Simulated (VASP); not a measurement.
# MgO2 (R-3m) in VASP: notebook

MgO2 is run at these levels: PBEsol; tasks: single point.

Program: VASP 6.6.1. These are calculated values, not measurements. Logs are shortened: lines on timing, memory, paths and dates and some standing lists are left out, and cuts for length are marked.

### 1 The cell of the first run

Symmetry: R-3m, No. 166, trigonal system. The conventional cell has a = 3.129 Å, b = 3.129 Å, c = 9.958 Å, α = 90.00°, β = 90.00°, γ = 120.00°. Within 2.7 Å of Mg (site symmetry -3m) lie 6 O at 2.04 Å. Within 1.9 Å of O (site symmetry 3m) lie 1 O at 1.42 Å.

### 2 Single point, PBEsol (strain -0.025 along x and y, -0.050 along z)

File INCAR:

```
PREC = Accurate ; ENCUT = 840
EDIFF = 1E-6 ; ISMEAR = 0
SIGMA = 0.05 ; LREAL = F
LASPH = T ; NELM = 120
ALGO = Normal ; ISIF = 2
LWAVE = F ; LCHARG = F
GGA = PS ; NBANDS = 18
GGA_COMPAT = F
```

File KPOINTS:

```
Automatic mesh
0
Gamma
  12 12 12
```

File POSCAR:

```
MgO2
1.0
    1.5646419906      0.9033464745      3.3192799312
   -1.5646419906      0.9033464745      3.3192799312
    0.0000000000     -1.8066929489      3.3192799312
Mg O
1 2
Direct
    0.0000000000      0.0000000000      0.0000000000
    0.4287860000      0.4287860000      0.4287860000
    0.5712140000      0.5712140000      0.5712140000
```

Potentials or basis: VASP PAW PBE potentials, release 64 (Mg_sv, O).

Command:

```console
> cat potpaw_PBE.64/Mg_sv/POTCAR potpaw_PBE.64/O/POTCAR > POTCAR
> mpirun -np 1 vasp_std > vasp.out
```

OUTCAR:

```text
PREC = Accurate
   ENCUT = 840
   EDIFF = 1E-6
   ISMEAR = 0
   LREAL = F
   LASPH = T
   NELM = 120
   ISIF = 2
   GGA = PS

 ion  position               nearest neighbor table
   1  0.000  0.000  0.000-   3 2.04   3 2.04   2 2.04   2 2.04   3 2.04   2 2.04
   2  0.429  0.429  0.429-   3 1.42   1 2.04   1 2.04   1 2.04
   3  0.571  0.571  0.571-   2 1.42   1 2.04   1 2.04   1 2.04

  LATTYP: Found a trigonal (rhomboedric) cell.
 ALAT       =     3.7791214155
 COS(alpha) =     0.6571704347

  Lattice vectors:

 A1 = (   1.5646419906,   0.9033464745,   3.3192799312)
 A2 = (  -1.5646419906,   0.9033464745,   3.3192799312)
 A3 = (   0.0000000000,  -1.8066929489,   3.3192799312)

Analysis of symmetry for initial positions (statically):
=====================================================================
 Subroutine PRICEL returns:
 Original cell was already a primitive cell.

 Routine SETGRP: Setting up the symmetry group for a
 trigonal (rhombohedral) supercell.

 Subroutine GETGRP returns: Found 12 space group operations
 (whereof 12 operations were pure point group operations)
 out of a pool of 12 trial point group operations.

The static configuration has the point symmetry D_3d.

Analysis of symmetry for dynamics (positions and initial velocities):
=====================================================================
 Subroutine PRICEL returns:
 Original cell was already a primitive cell.

 Routine SETGRP: Setting up the symmetry group for a
 trigonal (rhombohedral) supercell.

 Subroutine GETGRP returns: Found 12 space group operations
 (whereof 12 operations were pure point group operations)
 out of a pool of 12 trial point group operations.

The dynamic configuration has the point symmetry D_3d.

 Subroutine INISYM returns: Found 12 space group operations
 (whereof 12 operations are pure point group operations),
 and found     1 'primitive' translations

----------------------------------------------------------------------------------------

                                     Primitive cell

  volume of cell :      28.1491

  direct lattice vectors                    reciprocal lattice vectors
     1.564641991  0.903346475  3.319279931     0.319561921  0.184499161  0.100423387
    -1.564641991  0.903346475  3.319279931    -0.319561921  0.184499161  0.100423387
     0.000000000 -1.806692949  3.319279931     0.000000000 -0.368998322  0.100423387

  length of vectors
     3.779121416  3.779121416  3.779121416     0.382419427  0.382419427  0.382419427

  position of ions in fractional coordinates (direct lattice)
     0.000000000  0.000000000  0.000000000
     0.428786000  0.428786000  0.428786000
     0.571214000  0.571214000  0.571214000

  ion indices of the primitive-cell ions
   primitive index   ion index
                 1           1
                 2           2
                 3           3

----------------------------------------------------------------------------------------

 KPOINTS: Automatic mesh

Automatic generation of k-mesh.
 Grid dimensions read from file:
 generate k-points for:   12   12   12

 Generating k-lattice:

  Cartesian coordinates                     Fractional coordinates (reciprocal lattice)
     0.026630160  0.015374930  0.008368616     0.083333333 -0.000000000 -0.000000000
    -0.026630160  0.015374930  0.008368616    -0.000000000  0.083333333 -0.000000000
     0.000000000 -0.030749860  0.008368616    -0.000000000 -0.000000000  0.083333333

  Length of vectors
     0.031868286  0.031868286  0.031868286

  Shift w.r.t. Gamma in fractional coordinates (k-lattice)
     0.000000000  0.000000000  0.000000000

 Subroutine IBZKPT returns following result:
 ===========================================

 Found    189 irreducible k-points:

 Following reciprocal coordinates:
            Coordinates               Weight
  0.000000  0.000000  0.000000      1.000000
  0.083333  0.000000  0.000000      6.000000
  0.166667  0.000000  0.000000      6.000000
  0.250000  0.000000  0.000000      6.000000
  0.333333  0.000000  0.000000      6.000000
  0.416667  0.000000  0.000000      6.000000
[... 16 lines left out ...]
  0.500000  0.166667  0.000000     12.000000
 -0.416667  0.166667  0.000000     12.000000
 [... further k-points ...]
   k-points           NKPTS =    189   k-points in BZ     NKDIM =    189   number of bands    NBANDS=     18
   number of dos      NEDOS =    301   number of ions     NIONS =      3
   total plane-waves  NPLWV =  46656
   dimension x,y,z NGX =    36 NGY =   36 NGZ =   36
   dimension x,y,z NGXF=    72 NGYF=   72 NGZF=   72
   ions per type =               1   2
   NGX,Y,Z   is equivalent  to a cutoff of  15.84, 15.84, 15.84 a.u.
   NGXF,Y,Z  is equivalent  to a cutoff of  31.67, 31.67, 31.67 a.u.
 SYSTEM =  unknown system
   PREC   = accura    normal or accurate (medium, high low for compatibility)
   ISTART =      0    job   : 0-new  1-cont  2-samecut
   ICHARG =      2    charge: 1-file 2-atom 10-const
   ISPIN  =      1    spin polarized calculation?
   LNONCOLLINEAR =      F non collinear calculations
   LSORBIT =      F    spin-orbit coupling
   LASPH  =      T    aspherical Exc in radial PAW
   ENCUT  =  840.0 eV  61.74 Ry    7.86 a.u.   8.93  8.93  8.93*2*pi/ulx,y,z
   NELM   =    120;   NELMIN=  2; NELMDL= -5     # of ELM steps
   EDIFF  = 0.1E-05   stopping-criterion for ELM
   LREAL  =      F    real-space projection
   EDIFFG = 0.1E-04   stopping-criterion for IOM
   NSW    =      0    number of steps for IOM
   IBRION =     -1    ionic relax: 0-MD 1-quasi-New 2-CG
   NFREE  =      0    steps in history (QN), initial steepest desc. (CG)
   ISIF   =      2    stress and relaxation
   ISYM   =      2    0-nonsym 1-usesym 2-fastsym
   POTIM  = 0.5000    time-step for ionic-motion
   TEBEG  =    0.0;   TEEND  =   0.0 temperature during run
   PSTRESS=    0.0 pullay stress
   NELECT =      22.0000    total number of electrons
   NUPDOWN=      -1.0000    fix difference up-down
   EMIN   =  10.00;   EMAX   =-10.00  energy-range for DOS
   EFERMI =   0.00;   METHOD = LEGACY
   ISMEAR =     0;   SIGMA  =   0.05  broadening in eV -4-tet -1-fermi 0-gaus
   EFERMI_NEDOS =   21; number of points for ismear=-14 and -15
   IALGO  =     38    algorithm
   IMIX   =      4    mixing-type and parameters
     AMIX     =   0.40;   BMIX     =  1.00
     AMIX_MAG =   1.60;   BMIX_MAG =  1.00
  volume/ion in A,a.u.               =       9.38        63.32
  Fermi-wavevector in a.u.,A,eV,Ry     =   1.507975  2.849660 30.939507  2.273990
  Thomas-Fermi vector in A             =   2.618491
   LORBIT       =      0    0 simple, 1 ext, 2 COOP (PROOUT), +10 PAW based schemes
   GGA     = PS    functional components
   LHFCALC =     F    Hartree Fock is set to
   AEXX    =    0.0000 exact exchange contribution
   IVDW    =     0    specifies the selected vdW correction
   LEPSILON=     F    determine dielectric tensor
   LRPA    =     F    only Hartree local field effects (RPA)
 non-spin polarized calculation
 Gauss-broadening in eV      SIGMA  =   0.05
  energy-cutoff  :      840.00
  volume of cell :       28.15
 maximum number of plane-waves:      1582
   NGX = 17   NGY = 17   NGZ = 17

 number of electron      21.9999999 magnetization

 Free energy of the ion-electron system (eV)
  ---------------------------------------------------
  ext. energy  EPLUGINS =         0.00000000
  ---------------------------------------------------
  free energy    TOTEN  =       -17.08636840 eV

  energy without entropy =      -17.08636840  energy(sigma->0) =      -17.08636840

 E-fermi :   3.8889     XC(G=0): -11.1185

 val. band max:        3.5099132571   @ k =   0.5000   0.5000   0.5000
 cond. band min:       6.7707420000   @ k =   0.4167   0.4167   0.4167
 fundamental gap:      3.2608287430
 Fermi energy:         3.8888743038

 k-point     1 :       0.0000    0.0000    0.0000
  band No.  band energies     occupation
      1     -69.4911      2.00000
      2     -36.4758      2.00000
      3     -36.4250      2.00000
      4     -36.4250      2.00000
      5     -19.1112      2.00000
      6     -10.8422      2.00000
[... 10 lines left out ...]
     17      18.4254      0.00000
     18      20.7236      0.00000

 k-point     2 :       0.0833    0.0000    0.0000
  band No.  band energies     occupation
      1     -69.4909      2.00000
      2     -36.4754      2.00000
      3     -36.4284      2.00000
      4     -36.4256      2.00000
      5     -19.0747      2.00000
      6     -10.8749      2.00000
[... 10 lines left out ...]
     17      18.5506      0.00000
     18      20.4091      0.00000

 k-point     3 :       0.1667    0.0000    0.0000
  band No.  band energies     occupation
      1     -69.4902      2.00000
      2     -36.4743      2.00000
      3     -36.4377      2.00000
      4     -36.4275      2.00000
      5     -18.9731      2.00000
      6     -10.9629      2.00000
[... 10 lines left out ...]
     17      18.9575      0.00000
     18      19.7321      0.00000

 k-point     4 :       0.2500    0.0000    0.0000
  band No.  band energies     occupation
      1     -69.4893      2.00000
      2     -36.4729      2.00000
      3     -36.4502      2.00000
      4     -36.4300      2.00000
      5     -18.8300      2.00000
      6     -11.0811      2.00000
[... 375 lines left out ...]
      4     -36.4383      2.00000
      5     -18.5852      2.00000
      6     -11.4522      2.00000
[... 10 lines left out ...]
     17      19.5685      0.00000
     18      20.9525      0.00000

 k-point    23 :       0.5000    0.1667    0.0000
  band No.  band energies     occupation
      1     -69.4876      2.00000
      2     -36.4723      2.00000
      3     -36.4667      2.00000
      4     -36.4417      2.00000
      5     -18.5054      2.00000
      6     -11.4444      2.00000
[... 10 lines left out ...]
     17      19.1072      0.00000
     18      21.0427      0.00000

 k-point    24 :      -0.4167    0.1667    0.0000
  band No.  band energies     occupation
      1     -69.4873      2.00000
      2     -36.4730      2.00000
      3     -36.4675      2.00000
      4     -36.4430      2.00000
      5     -18.4915      2.00000
      6     -11.3729      2.00000
[... 10 lines left out ...]
     17      18.9844      0.00000
     18      21.0062      0.00000

 [... further k-points ...]

------------------------ aborting loop because EDIFF is reached ----------------------------------------

  FORCE on cell =-STRESS in cart. coord.  units (eV):
  Direction    XX          YY          ZZ          XY          YZ          ZX
  --------------------------------------------------------------------------------------
  -------------------------------------------------------------------------------------
  Total        1.0593209      1.0593209      4.7177307      0.0000000      0.0000000      0.0000000
  in kB       60.2939396     60.2939396    268.5216217      0.0000000      0.0000000      0.0000000
  external PRESSURE =     129.7031669 kB  Pullay stress =       0.0000000 kB

 VOLUME and BASIS-vectors are now :
 -----------------------------------------------------------------------------
  energy-cutoff  :      840.00
  volume of cell :       28.15
      direct lattice vectors                 reciprocal lattice vectors
     1.564641991  0.903346475  3.319279931     0.319561921  0.184499161  0.100423387
    -1.564641991  0.903346475  3.319279931    -0.319561921  0.184499161  0.100423387
     0.000000000 -1.806692949  3.319279931     0.000000000 -0.368998322  0.100423387

 POSITION                                       TOTAL-FORCE (eV/Angst)
 -----------------------------------------------------------------------------------
      0.00000      0.00000      0.00000        -0.000000      0.000000     -0.000000
      0.00000      0.00000      4.26978         0.000000     -0.000000     -1.189832
      0.00000      0.00000      5.68806         0.000000      0.000000      1.189832
 -----------------------------------------------------------------------------------
    total drift:                               -0.000000     -0.000000      0.000000

  FREE ENERGIE OF THE ION-ELECTRON SYSTEM (eV)
  ---------------------------------------------------
  free  energy   TOTEN  =       -17.0863684045 eV

  energy  without entropy=      -17.0863684045  energy(sigma->0) =      -17.08636840
```

Run time: 2.5 min. Hardware: 1 thread of Intel Xeon Platinum 8259CL at 2.50GHz (Skylake/Cascade Lake), shared host; peak memory 0.32 GiB.

Results:

```
Free energy            : -17.0864 eV
Pressure               : 13.0 GPa
Largest force          : 1.190 eV/Å
Band gap on the k mesh : 3.26 eV (least direct gap 3.29 eV)
```

Forces in eV/Å, atoms in the order of the input:
```
Mg   0.000  0.000  0.000
O    0.000  0.000 -1.190
O    0.000  0.000  1.190
```

Caveat: the cell differs from its parent crystal (strain -0.025 along x and y, -0.050 along z); the stress differs along the axes, from 6 to 27 GPa; the PAW data sets were made with another functional, which shifts forces and pressure a little. A k mesh can miss the band edges.

### 3 Single point, PBEsol (strain +0.025 along x and y, -0.050 along z)

File INCAR:

```
PREC = Accurate
ENCUT = 840
EDIFF = 1E-6
ISMEAR = 0
SIGMA = 0.05
LREAL = False
LASPH = True
NELM = 120
ALGO = Normal
ISIF = 2
LWAVE = False
LCHARG = False
GGA = PS
NBANDS = 18
GGA_COMPAT = False
```

File KPOINTS:

```
regular mesh
0
Gamma
  12 12 12
```

File POSCAR:

```
MgO2
1.0
    1.6448800414      0.9496719347      3.3192799312
   -1.6448800414      0.9496719347      3.3192799312
    0.0000000000     -1.8993438694      3.3192799312
Mg O
1 2
Direct
    0.0000000000      0.0000000000      0.0000000000
    0.4287860000      0.4287860000      0.4287860000
    0.5712140000      0.5712140000      0.5712140000
```

Potentials or basis: VASP PAW PBE potentials, release 64 (Mg_sv, O).

Command:

```console
> cat potpaw_PBE.64/Mg_sv/POTCAR potpaw_PBE.64/O/POTCAR > POTCAR
> mpirun -np 1 vasp_std > vasp.out
```

Run time: 3.8 min. Hardware: 1 thread of AMD EPYC 7R43 (Zen 3), shared host; peak memory 0.29 GiB.

Results (log left out):

| Item | Value |
| --- | --- |
| Free energy | -17.0508 eV |
| Pressure | 0.8 GPa |
| Largest force | 1.924 eV/Å |
| Band gap on the k mesh | 2.92 eV (least direct gap 3.13 eV) |

Forces on the atoms (eV/Å):
```
Mg   0.000  0.000  0.000
O    0.000  0.000 -1.924
O    0.000  0.000  1.924
```

Stress tensor (GPa, compression positive):
```
-9.20  0.00  0.00
 0.00 -9.20  0.00
 0.00  0.00 20.85
```

Levels at points of the mesh, in eV from the valence-band top:
```
           k point  band 8  band 9  band 10  band 11  band 12  band 13  band 14  band 15
(0.00, 0.00, 0.00)   -4.11   -4.11    -0.94    -0.94     3.70     5.63    12.59    13.65
(0.50, 0.00, 0.00)   -6.64   -4.38    -1.41    -0.88     5.09     7.77     9.13    12.18
(0.50, 0.50, 0.00)   -5.91   -5.15    -2.09    -0.02     4.52     6.72     9.93    12.23
(0.50, 0.50, 0.50)   -4.68   -4.68     0.00     0.00     3.33     3.92     9.45    12.84
```

Caveat: the cell differs from its parent crystal (strain +0.025 along x and y, -0.050 along z); the stress differs along the axes, from -9 to 21 GPa; the PAW data sets were made with another functional, which shifts forces and pressure a little. A k mesh can miss the band edges.

### 4 Single point, PBEsol (strain +0.025 along x and y, +0.025 along z)

File INCAR:

```
SYSTEM = MgO2
PREC     = Accurate       ! precision mode
ENCUT    = 840            ! plane-wave cutoff, eV
EDIFF    = 1E-6           ! SCF threshold, eV
ISMEAR   = 0              ! smearing method
SIGMA    = 0.05           ! smearing width, eV
LREAL    = .False.        ! projectors in reciprocal space
LASPH    = .True.         ! aspherical terms in the spheres
NELM     = 120            ! most SCF steps
ALGO     = Normal         ! electronic algorithm
ISIF     = 2              ! what is computed and relaxed
LWAVE    = .False.        ! write WAVECAR
LCHARG   = .True.         ! write CHGCAR
GGA      = PS             ! functional
LELF     = .True.         ! ELF
LVHAR    = .True.       
NBANDS   = 18             ! bands
GGA_COMPAT= .False.
```

File KPOINTS:

```
Automatic mesh
0
Gamma
  12 12 12
  0 0 0
```

File POSCAR:

```
MgO2
1.0
    1.6448800414      0.9496719347      3.5813283468
   -1.6448800414      0.9496719347      3.5813283468
    0.0000000000     -1.8993438694      3.5813283468
Mg O
1 2
Direct
    0.0000000000      0.0000000000      0.0000000000
    0.4287860000      0.4287860000      0.4287860000
    0.5712140000      0.5712140000      0.5712140000
```

Command:

```console
> cat potpaw_PBE.64/Mg_sv/POTCAR potpaw_PBE.64/O/POTCAR > POTCAR
> mpirun -np 1 vasp_std > vasp.out
```

It took 3.7 min on 1 thread of Intel Xeon Platinum 8259CL at 2.50GHz (Skylake/Cascade Lake), shared host; peak memory 0.38 GiB.

It converged, with:

```yaml
Free_energy: -17.0601 eV
Pressure: -12.2 GPa
Largest_force: 0.508 eV/Å
Band_gap_on_the_k_mesh: 1.79 eV
```

Forces in eV/Å, atoms in the order of the input:
```
Mg   0.000  0.000  0.000
O    0.000  0.000  0.508
O    0.000  0.000 -0.508
```

Stress tensor (GPa, compression positive):
```
 -9.76   0.00   0.00
  0.00  -9.76   0.00
  0.00   0.00 -16.95
```

Levels at points of the mesh, in eV from the valence-band top:
| k point | band 9 | band 10 | band 11 | band 12 | band 13 | band 14 |
| --- | --- | --- | --- | --- | --- | --- |
| (0.00, 0.00, 0.00) | -3.04 | -0.72 | -0.72 | 4.21 | 4.39 | 11.40 |
| (0.50, 0.00, 0.00) | -3.33 | -1.16 | -1.03 | 3.74 | 8.25 | 9.51 |
| (0.50, 0.50, 0.00) | -3.98 | -2.03 | -0.10 | 3.06 | 7.60 | 10.47 |
| (0.50, 0.50, 0.50) | -3.51 | 0.00 | 0.00 | 1.79 | 4.86 | 8.61 |

Caveat: the cell differs from its parent crystal (strain +0.025 along x and y, +0.025 along z); the stress differs along the axes, from -17 to -10 GPa; the PAW data sets were made with another functional, which shifts forces and pressure a little. A k mesh can miss the band edges.

[end of part 1 of 2]
